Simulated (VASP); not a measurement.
Crystal: Pt.

```xyz
1
Lattice="0.0000 2.0255 2.0255 2.0255 0.0000 2.0255 2.0255 2.0255 0.0000" Properties=species:S:1:pos:R:3 pbc="T T T"
Pt    0.0000    0.0000    0.0000
```

Base run:

* Program: VASP 6.6.1
* Functional: BLYP
* Potentials or basis: VASP PAW PBE potentials, release 64 (Pt_sv_GW)
* Cutoff: 570 eV
* k mesh: 22 × 22 × 22
* Occupations: fermi-dirac, width 0.05 eV
* Spin: collinear spin
* Starting moments: [1.0] μB

Its results: band gap on the k mesh zero (filled and empty bands overlap); pressure -0.2 GPa; net moment 0.00 μB per cell.

**Question.** The run is repeated on the same cell with these changes: potentials or basis from VASP PAW PBE potentials, release 64 (Pt_sv_GW) to VASP PAW PBE potentials, release 64 (Pt); cutoff from 570 eV to 520 eV; further incar settings from ALGO = Normal; EDIFF = 1e-06; NBANDS = 19 to ALGO = Normal; EDIFF = 1e-06; NBANDS = 15; valence electrons from 18 to 10. What comes out?

**Answer.** Band gap on the k mesh zero (filled and empty bands overlap); pressure 1.0 GPa; net moment 0.00 μB per cell.

Caveats: the PAW data sets were made with another functional, which shifts forces and pressure a little; spin-orbit coupling is left out, which moves the levels of the heavy elements.

Of two timed runs behind this (BLYP single point), the shorter needed 2.2 min of wall time and the longer 3.3 min, on one MPI rank of Intel Xeon Platinum 8259CL (Skylake/Cascade Lake) or Intel Xeon Platinum 8275CL (Skylake/Cascade Lake). Launch command: `mpirun -np 1 vasp_std > vasp.out`. The hosts were shared with other jobs.
